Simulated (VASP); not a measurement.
A run of VASP 6.6.1 is set up as follows.

INCAR

```
PREC = Accurate
ENCUT = 520
EDIFF = 1E-7
ISMEAR = 0
SIGMA = 0.05
LREAL = F
LASPH = T
NELM = 100
ALGO = Fast
ISIF = 2
LWAVE = F
LCHARG = F
GGA = PE
NBANDS = 19
```

Contents of KPOINTS:

```
Automatic mesh
0
Gamma
  8 8 8
```

POSCAR

```
RaI2
1.0
    0.0000000000      4.2590767421      4.2590767421
    4.2590767421      0.0000000000      4.2590767421
    4.2590767421      4.2590767421      0.0000000000
Ra I
1 2
Direct
    0.0000000000      0.0000000000      0.0000000000
    0.2500000000      0.2500000000      0.2500000000
    0.7500000000      0.7500000000      0.7500000000
```

Potentials or basis: VASP PAW PBE potentials, release 64 (Ra_sv, I).

The run is started by

```sh
$ cat potpaw_PBE.64/Ra_sv/POTCAR potpaw_PBE.64/I/POTCAR > POTCAR
$ mpirun -np 1 vasp_std > vasp.out
```

(1) Estimate the pressure.

(2) Estimate the band gap on the k mesh.

Answers

(1) 0.0 GPa.

(2) 3.62 eV (least direct gap 3.80 eV).

Caveat: spin-orbit coupling is left out, which moves the levels of the heavy elements.

The PBE single point behind this (3 atoms in its input) needed 2.3 min on one MPI rank of AMD EPYC 9R45 (Zen 5). The host was shared with other jobs.
